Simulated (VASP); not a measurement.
Wanted: the native input for a VASP 6.6.1 run.

| Item | Value |
| --- | --- |
| Task | electric field gradients |
| Functional | PBE |
| Potentials or basis | VASP PAW PBE potentials, release 64 (Nb_sv) |
| Cutoff | 520 eV |
| k mesh | 13 × 13 × 13 |
| Occupations | fermi-dirac, width 0.03 eV |
| Spin | no spin polarisation |
| Dipole correction | no |
| Further INCAR settings | ALGO = Normal; EDIFF = 1e-08; NBANDS = 12 |

The structure of Nb lies in POSCAR:

```
Nb
1.0
    2.6985245519      0.0000000000      0.0000000000
    0.0000000000      2.6985245519      0.0000000000
    0.0000000000      0.0000000000      2.6985245519
Nb
1
Direct
    0.0000000000      0.0000000000      0.0000000000
```

This cell differs from its parent crystal: volume scaled by 0.98.

One way to write it, as run:

INCAR

```
PREC     = Accurate       # precision mode
ENCUT    = 520            # plane-wave cutoff, eV
EDIFF    = 1E-8           # SCF threshold, eV
ISMEAR   = -1             # smearing method
SIGMA    = 0.03           # smearing width, eV
LREAL    = False          # projectors in reciprocal space
LASPH    = True           # aspherical terms in the spheres
NELM     = 100            # most SCF steps
ALGO     = Normal         # electronic algorithm
ISIF     = 2              # what is computed and relaxed
LWAVE    = False          # write WAVECAR
LCHARG   = False          # write CHGCAR
GGA      = PE             # functional
LEFG     = True         
NBANDS   = 12             # bands
```

KPOINTS

```
Automatic mesh
0
Gamma
  13 13 13
```

Potentials or basis: VASP PAW PBE potentials, release 64 (Nb_sv).

Run with:

```sh
$ cat potpaw_PBE.64/Nb_sv/POTCAR > POTCAR
$ mpirun -np 1 vasp_std > vasp.out
```

It gave:

| Item | Value |
| --- | --- |
| Pressure | 2.6 GPa |

Caveat: without QUAD_EFG the Cq values of the log hold for a quadrupole moment of 1 mb, not for the nuclei.

Wall time 24 s on 1 thread of AMD EPYC 7R13, on a shared host, peak memory 0.1 GiB.
